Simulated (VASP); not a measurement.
Set up this calculation in VASP 6.6.1, as the native input.

```
Task                   : single point
Functional             : PBEsol
Dispersion             : D4
Potentials or basis    : VASP PAW PBE potentials, release 64 (Se, Pt)
Cutoff                 : 400 eV
k mesh                 : 6 × 6 × 1
Occupations            : gaussian, width 0.04 eV
Spin                   : no spin polarisation
Dipole correction      : yes
Further INCAR settings : ALGO = Normal; EDIFF = 1e-06; NBANDS = 43; NELMDL = -8
```

The structure of PtSe2 (m.a) lies in POSCAR:

```
PtSe2
1.0
    5.5725251982      3.2172989232      0.0000000000
   -5.5725251982      3.2172989232      0.0000000000
    0.0000000000      0.0000000000     20.8200000000
Se Pt
6 3
Direct
    0.3333330000      0.3333330000      0.3585322325
    0.6668270200      1.0010411980      0.3585319610
   -0.0008804405      0.6668258954      0.3585315424
    0.3328039507      0.9995892590      0.4816592161
    0.6659027138      0.6673583263      0.4816601491
    0.0005741417      0.3342529807      0.4816591258
   -0.0002403953      0.0003990052      0.4201936988
    0.3330937507      0.6670673705      0.4199248124
    0.6664270549      0.3337339794      0.4203416634
```

These files were run (other wordings do the same):

INCAR

```
SYSTEM = PtSe2
PREC = Accurate
ENCUT = 400
EDIFF = 1E-6
ISMEAR = 0
SIGMA = 0.04
LREAL = .False.
LASPH = .True.
NELM = 120
ALGO = Normal
ISIF = 2
LWAVE = .False.
LCHARG = .True.
LDIPOL = .True.
IDIPOL = 3
DIPOL = 0.5 0.5 0.420
GGA = PS
IVDW = 13
LELF = .True.
LVHAR = .True.
LVACPOTAV = .True.
NBANDS = 43
GGA_COMPAT = .False.
NELMDL = -8
```

KPOINTS

```
Automatic mesh
0
Gamma
  6 6 1
  0 0 0
```

Potentials or basis: VASP PAW PBE potentials, release 64 (Se, Pt).

Command:

```console
$ cat potpaw_PBE.64/Se/POTCAR potpaw_PBE.64/Pt/POTCAR > POTCAR
$ mpirun -np 1 vasp_std > vasp.out
```

Results of the run:

```
Largest force              : 0.054 eV/Å
Band gap on the k mesh     : 1.47 eV
Dispersion energy per atom : -0.164 eV
```

Caveat: the PAW data sets were made with another functional, which shifts forces and pressure a little; spin-orbit coupling is left out, which moves the levels of the heavy elements.

Wall time 4.2 min on 1 thread of AMD EPYC 9R45 96-Core Processor (Zen 5), with other jobs on the host, peak memory 0.54 GiB.
